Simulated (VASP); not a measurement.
Si3Sn:

```xyz
4
Lattice="1.9269 1.1125 6.2933 -1.9269 1.1125 6.2933 0.0000 -2.2250 6.2933" Properties=species:S:1:pos:R:3 pbc="T T T"
Si    1.9269    1.1125    6.2933
Si    0.0000    0.0000    9.4400
Si    0.0000    0.0000    7.0800
Sn    0.0000    0.0000   16.5200
```

- Program: VASP 6.6.1
- Task: relaxation of cell and atoms
- Functional: PBE
- Potentials or basis: VASP PAW PBE potentials, release 64 (Si, Sn_d)
- Cutoff: 600 eV
- k mesh: 8 × 8 × 8
- Occupations: fermi-dirac, width 0.02 eV
- Spin: no spin polarisation

At the start: pressure 18.8 GPa; volume 20.24 Å³/atom.

Task: Where does the relaxation end?

Result: Over 11 steps the energy falls by 259.2 meV/atom and the volume is 23.96 Å³/atom (+18.4 %); space group R3m (No. 160, to 0.1 Å) before and after.

The path:
```
step  energy change (eV)  largest force (eV/Å)  pressure (GPa)  volume (Å³)
   1              0.0000                2.5413           18.81        80.95
   2             -0.5996                0.2223           -7.42       112.10
   3             -0.9932                0.7637           -1.06        97.80
   4             -0.9934                0.7884           -0.81        97.44
   5             -1.0282                0.2970           -0.18        96.33
   6             -1.0334                0.1929            0.22        95.72
   7             -1.0361                0.1109           -0.03        95.97
   8             -1.0365                0.0844            0.03        95.90
   9             -1.0368                0.0266           -0.04        95.97
  10             -1.0368                0.0091           -0.07        96.00
  11             -1.0368                0.0039            0.03        95.86
```

Final structure:
```cif
data_structure
_symmetry_space_group_name_H-M 'P 1'
_symmetry_Int_Tables_number 1
_cell_length_a 7.0815
_cell_length_b 7.0815
_cell_length_c 7.0815
_cell_angle_alpha 33.406
_cell_angle_beta 33.406
_cell_angle_gamma 33.406
_cell_volume 95.86
loop_
_atom_site_label
_atom_site_type_symbol
_atom_site_fract_x
_atom_site_fract_y
_atom_site_fract_z
_atom_site_occupancy
Si1 Si 0.00629 0.00629 0.00629 1
Si2 Si 0.49296 0.49296 0.49296 1
Si3 Si 0.37535 0.37535 0.37535 1
Sn1 Sn 0.87539 0.87539 0.87539 1
```

Caveat: the volume moved by over 15 % at a fixed basis, so the end points are rough.

Time and hardware: the PBE cell relaxation behind this (4 atoms in its input) took 23 min of wall time on one MPI rank of Intel Xeon Platinum 8488C (Sapphire Rapids). Command: `mpirun -np 1 vasp_std > vasp.out`. The host was shared with other jobs.
